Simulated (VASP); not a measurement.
# Gd2NbO (P6/mmm) in VASP: notebook

The runs below take Gd2NbO through single point, with PBE.

All numbers are computed with VASP 6.6.1; they aren't measurements. Logs are shortened: lines on timing, memory, paths and dates and some standing lists are left out, and cuts for length are marked.

**1. The cell of the first run**

It takes space group P6/mmm (No. 191, hexagonal). Conventional cell: a = 4.702 Å, b = 4.702 Å, c = 4.349 Å, α = 90.00°, β = 90.00°, γ = 120.00°. Within 3.6 Å of Gd (site symmetry -6m2) lie 3 Nb at 2.71 Å and 3 Gd at 2.71 Å and 6 O at 3.48 Å. Nb (site symmetry 6/mmm) has 2 O at 2.17 Å and 6 Gd at 2.71 Å within 2.9 Å. O (site symmetry 6/mmm) has 2 Nb at 2.17 Å within 2.9 Å.

**2. Single point, PBE, collinear spin, antiferromagnetic start**

INCAR

```
SYSTEM = Gd2NbO
PREC = Accurate ; ENCUT = 520
EDIFF = 1E-7 ; ISMEAR = 0
SIGMA = 0.1 ; LREAL = .False.
LASPH = .True. ; NELM = 150
ALGO = Normal ; ISIF = 2
LWAVE = .False. ; LCHARG = .False.
ISPIN = 2 ; MAGMOM = 7 -7 0 0
LORBIT = 11 ; LMAXMIX = 6
GGA = PE ; NBANDS = 40
```

KPOINTS

```
Automatic mesh
0
Gamma
  6 6 4
  0 0 0
```

POSCAR

```
Gd2NbO
1.0
    4.7020455500      0.0000000000      0.0000000000
   -2.3510227700      4.0720909000      0.0000000000
    0.0000000000      0.0000000000      4.3487877400
Gd Nb O
2 1 1
Direct
    0.3333333300      0.6666666700      0.0000000000
    0.6666666700      0.3333333300      0.0000000000
    0.0000000000      0.0000000000      0.0000000000
    0.0000000000      0.0000000000      0.5000000000
```

Potentials or basis: VASP PAW PBE potentials, release 64 (Gd, Nb_sv, O).

Started as:

```console
$ cat potpaw_PBE.64/Gd/POTCAR potpaw_PBE.64/Nb_sv/POTCAR potpaw_PBE.64/O/POTCAR > POTCAR
$ mpirun -np 1 vasp_std > vasp.out
```

OUTCAR:

```text
SYSTEM = Gd2NbO
   PREC = Accurate
   ENCUT = 520
   EDIFF = 1E-7
   ISMEAR = 0
   LREAL = .False.
   LASPH = .True.
   NELM = 150
   ISIF = 2
   ISPIN = 2
   LORBIT = 11
   GGA = PE

 ion  position               nearest neighbor table
   1  0.333  0.667  0.000-   3 2.71   2 2.71   2 2.71   3 2.71   3 2.71   2 2.71
   2  0.667  0.333  0.000-   3 2.71   1 2.71   1 2.71   3 2.71   3 2.71   1 2.71
   3  0.000  0.000  0.000-   4 2.17   4 2.17   1 2.71   2 2.71   2 2.71   1 2.71   2 2.71   1 2.71

   4  0.000  0.000  0.500-   3 2.17   3 2.17

  LATTYP: Found a hexagonal cell.
 ALAT       =     4.7020455500
 C/A-ratio  =     0.9248714615

  Lattice vectors:

 A1 = (   4.7020455500,   0.0000000000,   0.0000000000)
 A2 = (  -2.3510227700,   4.0720909000,   0.0000000000)
 A3 = (   0.0000000000,   0.0000000000,   4.3487877400)

Analysis of symmetry for initial positions (statically):
=====================================================================
 Subroutine PRICEL returns:
 Original cell was already a primitive cell.

 Routine SETGRP: Setting up the symmetry group for a
 hexagonal supercell.

 Subroutine GETGRP returns: Found 24 space group operations
 (whereof 24 operations were pure point group operations)
 out of a pool of 24 trial point group operations.

The static configuration has the point symmetry D_6h.

Analysis of symmetry for dynamics (positions and initial velocities):
=====================================================================
 Subroutine PRICEL returns:
 Original cell was already a primitive cell.

 Routine SETGRP: Setting up the symmetry group for a
 hexagonal supercell.

 Subroutine GETGRP returns: Found 24 space group operations
 (whereof 24 operations were pure point group operations)
 out of a pool of 24 trial point group operations.

The dynamic configuration has the point symmetry D_6h.

Analysis of structural, dynamic, and magnetic symmetry:
=====================================================================
 Subroutine PRICEL returns:
 Original cell was already a primitive cell.

 Routine SETGRP: Setting up the symmetry group for a
 hexagonal supercell.

 Subroutine GETGRP returns: Found 24 space group operations
 (whereof 24 operations were pure point group operations)
 out of a pool of 24 trial point group operations.

The overall configuration has the point symmetry D_6h.

 Subroutine INISYM returns: Found 24 space group operations
 (whereof 24 operations are pure point group operations),
 and found     1 'primitive' translations

----------------------------------------------------------------------------------------

                                     Primitive cell

  volume of cell :      83.2669

  direct lattice vectors                    reciprocal lattice vectors
     4.702045550  0.000000000  0.000000000     0.212673397  0.122787043  0.000000000
    -2.351022770  4.072090900  0.000000000     0.000000000  0.245574086  0.000000000
     0.000000000  0.000000000  4.348787740     0.000000000  0.000000000  0.229949140

  length of vectors
     4.702045550  4.702045551  4.348787740     0.245574086  0.245574086  0.229949140

  position of ions in fractional coordinates (direct lattice)
     0.333333330  0.666666670  0.000000000
     0.666666670  0.333333330  0.000000000
     0.000000000  0.000000000  0.000000000
     0.000000000  0.000000000  0.500000000

  ion indices of the primitive-cell ions
   primitive index   ion index
                 1           1
                 2           2
                 3           3
                 4           4

----------------------------------------------------------------------------------------

 KPOINTS: Automatic mesh

Automatic generation of k-mesh.
 Grid dimensions read from file:
 generate k-points for:    6    6    4

 Generating k-lattice:

  Cartesian coordinates                     Fractional coordinates (reciprocal lattice)
     0.035445566  0.020464507  0.000000000     0.166666667  0.000000000  0.000000000
     0.000000000  0.040929014  0.000000000     0.000000000  0.166666667  0.000000000
     0.000000000  0.000000000  0.057487285     0.000000000  0.000000000  0.250000000

  Length of vectors
     0.040929014  0.040929014  0.057487285

  Shift w.r.t. Gamma in fractional coordinates (k-lattice)
     0.000000000  0.000000000  0.000000000

 Subroutine IBZKPT returns following result:
 ===========================================

 Found     21 irreducible k-points:

 Following reciprocal coordinates:
            Coordinates               Weight
  0.000000  0.000000  0.000000      1.000000
  0.166667  0.000000  0.000000      6.000000
  0.333333  0.000000  0.000000      6.000000
  0.500000  0.000000  0.000000      3.000000
  0.166667  0.166667  0.000000      6.000000
  0.333333  0.166667  0.000000     12.000000
[... 13 lines left out ...]
  0.333333  0.166667  0.500000     12.000000
  0.333333  0.333333  0.500000      2.000000
   k-points           NKPTS =     21   k-points in BZ     NKDIM =     21   number of bands    NBANDS=     40
   number of dos      NEDOS =    301   number of ions     NIONS =      4
   total plane-waves  NPLWV =  41472
   dimension x,y,z NGX =    36 NGY =   36 NGZ =   32
   dimension x,y,z NGXF=    72 NGYF=   72 NGZF=   64
   ions per type =               2   1   1
   NGX,Y,Z   is equivalent  to a cutoff of  12.73, 12.73, 12.23 a.u.
   NGXF,Y,Z  is equivalent  to a cutoff of  25.46, 25.46, 24.47 a.u.
 SYSTEM =  Gd2NbO
   PREC   = accura    normal or accurate (medium, high low for compatibility)
   ISTART =      0    job   : 0-new  1-cont  2-samecut
   ICHARG =      2    charge: 1-file 2-atom 10-const
   ISPIN  =      2    spin polarized calculation?
   LNONCOLLINEAR =      F non collinear calculations
   LSORBIT =      F    spin-orbit coupling
   LASPH  =      T    aspherical Exc in radial PAW
   ENCUT  =  520.0 eV  38.22 Ry    6.18 a.u.   8.74  8.74  8.09*2*pi/ulx,y,z
   NELM   =    150;   NELMIN=  2; NELMDL= -5     # of ELM steps
   EDIFF  = 0.1E-06   stopping-criterion for ELM
   LREAL  =      F    real-space projection
   EDIFFG = 0.1E-05   stopping-criterion for IOM
   NSW    =      0    number of steps for IOM
   IBRION =     -1    ionic relax: 0-MD 1-quasi-New 2-CG
   NFREE  =      0    steps in history (QN), initial steepest desc. (CG)
   ISIF   =      2    stress and relaxation
   ISYM   =      2    0-nonsym 1-usesym 2-fastsym
   POTIM  = 0.5000    time-step for ionic-motion
   TEBEG  =    0.0;   TEEND  =   0.0 temperature during run
   PSTRESS=    0.0 pullay stress
   NELECT =      55.0000    total number of electrons
   NUPDOWN=      -1.0000    fix difference up-down
   EMIN   =  10.00;   EMAX   =-10.00  energy-range for DOS
   EFERMI =   0.00;   METHOD = LEGACY
   ISMEAR =     0;   SIGMA  =   0.10  broadening in eV -4-tet -1-fermi 0-gaus
   EFERMI_NEDOS =   21; number of points for ismear=-14 and -15
   IALGO  =     38    algorithm
   IMIX   =      4    mixing-type and parameters
     AMIX     =   0.40;   BMIX     =  1.00
     AMIX_MAG =   1.60;   BMIX_MAG =  1.00
  volume/ion in A,a.u.               =      20.82       140.48
  Fermi-wavevector in a.u.,A,eV,Ry     =   1.425733  2.694245 27.656764  2.032715
  Thomas-Fermi vector in A             =   2.546086
   LORBIT       =     11    0 simple, 1 ext, 2 COOP (PROOUT), +10 PAW based schemes
   GGA     = PE    functional components
   LHFCALC =     F    Hartree Fock is set to
   AEXX    =    0.0000 exact exchange contribution
   IVDW    =     0    specifies the selected vdW correction
   LEPSILON=     F    determine dielectric tensor
   LRPA    =     F    only Hartree local field effects (RPA)
 spin polarized calculation
 Gauss-broadening in eV      SIGMA  =   0.10
  energy-cutoff  :      520.00
  volume of cell :       83.27
 maximum number of plane-waves:      2264
 NGX is ok and might be reduce to    36
   NGX = 17   NGY = 17   NGZ = 17

 number of electron      54.9999985 magnetization       0.0000000

 number of electron      54.9999985 magnetization      -0.0000000

 Free energy of the ion-electron system (eV)
  ---------------------------------------------------
  ext. energy  EPLUGINS =         0.00000000
  ---------------------------------------------------
  free energy    TOTEN  =       -36.01046858 eV

  energy without entropy =      -35.98363366  energy(sigma->0) =      -35.99705112

 E-fermi :   5.0069     XC(G=0): -10.6556

 val. band max:        4.9921788096   @ k =   0.0000   0.0000   0.5000
 cond. band min:       5.0178364916   @ k =   0.1667   0.0000   0.5000
 fundamental gap:      0.0256576821
 Fermi energy:         5.0068730985

 spin component 1

 k-point     1 :       0.0000    0.0000    0.0000
  band No.  band energies     occupation
      1     -49.3426      1.00000
      2     -39.4909      1.00000
      3     -36.2839      1.00000
      4     -25.7224      1.00000
      5     -25.7224      1.00000
      6     -25.4837      1.00000
[... 31 lines left out ...]
     38       6.9396      0.00000
     39       7.6848      0.00000
[... 838 lines left out ...]
     38       9.0850      0.00000
     39       9.0892      0.00000
 Fermi energy:         5.0068730985

 spin component 2

 k-point     1 :       0.0000    0.0000    0.0000
  band No.  band energies     occupation
      1     -49.3426      1.00000
      2     -39.4909      1.00000
      3     -36.2839      1.00000
      4     -25.7224      1.00000
      5     -25.7224      1.00000
      6     -25.4837      1.00000
[... 31 lines left out ...]
     38       6.9396      0.00000
     39       7.6848      0.00000
[... 838 lines left out ...]
     38       9.0850      0.00000
     39       9.0892      0.00000
 [bands above 39 left out]

------------------------ aborting loop because EDIFF is reached ----------------------------------------

  FORCE on cell =-STRESS in cart. coord.  units (eV):
  Direction    XX          YY          ZZ          XY          YZ          ZX
  --------------------------------------------------------------------------------------
  -------------------------------------------------------------------------------------
  Total       15.2057444     15.2057444     -6.7880577      0.0000000      0.0000000      0.0000000
  in kB      292.5807588    292.5807594   -130.6121560      0.0000004      0.0000000      0.0000000
  external PRESSURE =     151.5164540 kB  Pullay stress =       0.0000000 kB

 VOLUME and BASIS-vectors are now :
 -----------------------------------------------------------------------------
  energy-cutoff  :      520.00
  volume of cell :       83.27
      direct lattice vectors                 reciprocal lattice vectors
     4.702045550  0.000000000  0.000000000     0.212673397  0.122787043  0.000000000
    -2.351022770  4.072090900  0.000000000     0.000000000  0.245574086  0.000000000
     0.000000000  0.000000000  4.348787740     0.000000000  0.000000000  0.229949140

 POSITION                                       TOTAL-FORCE (eV/Angst)
 -----------------------------------------------------------------------------------
     -0.00000      2.71473      0.00000         0.000000     -0.000000      0.000000
      2.35102      1.35736      0.00000        -0.000000      0.000000     -0.000000
      0.00000      0.00000      0.00000         0.000000      0.000000     -0.000000
      0.00000      0.00000      2.17439         0.000000      0.000000     -0.000000
 -----------------------------------------------------------------------------------
    total drift:                                0.000000      0.000000     -0.000000

  FREE ENERGIE OF THE ION-ELECTRON SYSTEM (eV)
  ---------------------------------------------------
  free  energy   TOTEN  =       -36.0104685813 eV

  energy  without entropy=      -35.9836336602  energy(sigma->0) =      -35.99705112

 total charge

# of ion       s       p       d       f       tot
--------------------------------------------------
    1        2.070   5.516   1.020   7.088  15.694
    2        2.070   5.516   1.020   7.088  15.694
    3        2.247   5.955   2.820   0.000  11.021
    4        1.584   3.271   0.000   0.000   4.854
--------------------------------------------------
tot          7.971  20.259   4.859  14.175  47.264

 magnetization (x)

# of ion       s       p       d       f       tot
--------------------------------------------------
    1        0.015  -0.080   0.227   6.613   6.776
    2       -0.015   0.080  -0.227  -6.613  -6.776
    3        0.000   0.000   0.000   0.000   0.000
    4        0.000   0.000   0.000   0.000   0.000
--------------------------------------------------
tot          0.000   0.000   0.000   0.000   0.000
```

It took 8 min on 1 thread of Intel Xeon Platinum 8259CL at 2.50GHz (Skylake/Cascade Lake), shared host; peak memory 0.31 GiB.

What came out:

* Free energy: -36.0105 eV
* Pressure: 15.2 GPa
* Net moment: 0.00 μB per cell
* Site moments: Gd +6.78, -6.78; Nb +0.00; O +0.00 μB
* Valence electrons inside the program's atomic spheres: Gd 15.69; Nb 11.02; O 4.85

Levels at points of the mesh, in eV from the Fermi level:
Spin up:
| k point | band 25 | band 26 | band 27 | band 28 | band 29 | band 30 |
| --- | --- | --- | --- | --- | --- | --- |
| (0.00, 0.00, 0.00) | -0.94 | -0.53 | -0.53 | 0.87 | 0.87 | 1.08 |
| (0.50, 0.00, 0.00) | -1.51 | -0.93 | -0.21 | -0.14 | 0.52 | 0.56 |
| (0.00, 0.00, 0.50) | -0.01 | -0.01 | 0.89 | 0.89 | 1.16 | 1.19 |
| (0.50, 0.00, 0.50) | -0.93 | -0.11 | -0.04 | 0.05 | 0.50 | 1.05 |
Spin down:
```csv
k point,band 23,band 24,band 25,band 26,band 27,band 28,band 29,band 30,band 31,band 32
"(0.00, 0.00, 0.00)",-3.27,-3.12,-0.94,-0.53,-0.53,0.87,0.87,1.08,1.08,1.19
"(0.50, 0.00, 0.00)",-3.29,-3.16,-1.51,-0.93,-0.21,-0.14,0.52,0.56,1.03,1.18
"(0.00, 0.00, 0.50)",-3.65,-2.71,-0.01,-0.01,0.89,0.89,1.16,1.19,1.19,1.20
"(0.50, 0.00, 0.50)",-3.82,-3.10,-0.93,-0.11,-0.04,0.05,0.50,1.05,1.21,1.23
```

Caveat: the k points lie up to 0.36 Å⁻¹ apart; spin-orbit coupling is left out, which moves the levels of the heavy elements; without U or exact exchange the f levels are misplaced, which can close gaps and shift moments and volumes.

**3. Single point, PBE, collinear spin, antiferromagnetic start**

This run uses another cell than the first one, of 28.13 Å³/atom, 1.351 times its volume.

INCAR

```
SYSTEM = Gd2NbO
PREC = Accurate ; ENCUT = 520
EDIFF = 1E-6 ; ISMEAR = 0
SIGMA = 0.1 ; LREAL = .FALSE.
LASPH = .TRUE. ; NELM = 150
ALGO = Normal ; ISIF = 2
LWAVE = .FALSE. ; LCHARG = .TRUE.
ISPIN = 2 ; MAGMOM = 7 -7 0 0
LORBIT = 11 ; LMAXMIX = 6
GGA = PE ; LELF = .TRUE.
LVHAR = .TRUE. ; NBANDS = 40
```

KPOINTS

```
regular mesh
0
G
  6 6 4
  0 0 0
```

POSCAR

```
Gd2NbO
1.0
    5.8121651237     -0.0000000036      0.0000000000
   -2.9060825587      5.0334826499      0.0000000000
    0.0000000000      0.0000000000      3.8460887454
Gd Nb O
2 1 1
Direct
    0.3333333333      0.6666666667      0.0000000000
    0.6666666667      0.3333333333      0.0000000000
    0.0000000000      0.0000000000      0.0000000000
    0.0000000000      0.0000000000      0.5000000000
```

Potentials or basis: VASP PAW PBE potentials, release 64 (Gd, Nb_sv, O).

Started as:

```console
$ cat potpaw_PBE.64/Gd/POTCAR potpaw_PBE.64/Nb_sv/POTCAR potpaw_PBE.64/O/POTCAR > POTCAR
$ mpirun -np 1 vasp_std > vasp.out
```

It took 11 min on 1 thread of Intel Xeon Platinum 8259CL at 2.50GHz (Skylake/Cascade Lake), shared host; peak memory 0.4 GiB.

Results (log left out):

- Free energy: -39.2736 eV
- Pressure: -0.1 GPa
- Net moment: 0.00 μB per cell
- Site moments: Gd +6.91, -6.91; Nb +0.00; O +0.00 μB
- Valence electrons inside the program's atomic spheres: Gd 15.23; Nb 10.61; O 5.03

Stress tensor (GPa, compression positive):
```
 0.06  0.00  0.00
 0.00  0.06  0.00
 0.00  0.00 -0.31
```

Levels at points of the mesh, in eV from the Fermi level:
Spin up:
| k point | band 24 | band 25 | band 26 | band 27 | band 28 | band 29 | band 30 | band 31 |
| --- | --- | --- | --- | --- | --- | --- | --- | --- |
| (0.00, 0.00, 0.00) | -3.65 | -0.83 | -0.34 | -0.34 | 0.13 | 0.13 | 0.42 | 0.42 |
| (0.50, 0.00, 0.00) | -2.23 | -2.04 | -1.58 | -0.70 | -0.24 | 0.03 | 0.18 | 0.33 |
| (0.00, 0.00, 0.50) | -3.00 | -0.22 | -0.22 | 0.04 | 0.04 | 0.21 | 0.49 | 0.49 |
| (0.50, 0.00, 0.50) | -1.57 | -1.14 | -0.59 | -0.52 | -0.48 | -0.13 | 0.43 | 0.50 |
Spin down:
| k point | band 25 | band 26 | band 27 | band 28 | band 29 | band 30 |
| --- | --- | --- | --- | --- | --- | --- |
| (0.00, 0.00, 0.00) | -0.83 | -0.34 | -0.34 | 0.13 | 0.13 | 0.42 |
| (0.50, 0.00, 0.00) | -2.04 | -1.58 | -0.70 | -0.24 | 0.03 | 0.18 |
| (0.00, 0.00, 0.50) | -0.22 | -0.22 | 0.04 | 0.04 | 0.21 | 0.49 |
| (0.50, 0.00, 0.50) | -1.14 | -0.59 | -0.52 | -0.48 | -0.13 | 0.43 |

Caveat: the k points lie up to 0.41 Å⁻¹ apart; spin-orbit coupling is left out, which moves the levels of the heavy elements; without U or exact exchange the f levels are misplaced, which can close gaps and shift moments and volumes.
